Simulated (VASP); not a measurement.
Crystal: Mo.

```
CELL_PARAMETERS angstrom
-1.58003 1.58003 1.58003
1.58003 -1.58003 1.58003
1.58003 1.58003 -1.58003
ATOMIC_POSITIONS crystal
Mo 0.00000 0.00000 0.00000
```

Base run:

* Program: VASP 6.6.1
* Functional: PBE
* Potentials or basis: VASP PAW PBE potentials, release 64 (Mo_sv)
* Cutoff: 500 eV
* k mesh: 16 × 16 × 16
* Occupations: fermi-dirac, width 0.03 eV
* Spin: no spin polarisation

Its results: band gap on the k mesh zero (bands 7 and 8 overlap by 5.27 eV); pressure 0.5 GPa.

Task: The run is repeated on the same cell with these changes: functional from PBE to PBEsol. What comes out?

Result: Band gap on the k mesh zero (bands 7 and 8 overlap by 5.31 eV); pressure -7.3 GPa.

PBEsol binds more tightly than PBE, so the same cell stands under less pressure.

Caveats: the cell stands under tension (at least some runs); the PAW data sets were made with another functional, which shifts forces and pressure a little (at least some runs).

Wall time of the runs: PBE single point, 7.6 s; PBEsol single point, 7.7 s. They ran on one MPI rank of Intel Xeon 6975P-C (Granite Rapids). Launch command: `mpirun -np 1 vasp_std > vasp.out`. This isn't a like-for-like benchmark. The hosts were shared with other jobs, which can slow a run.
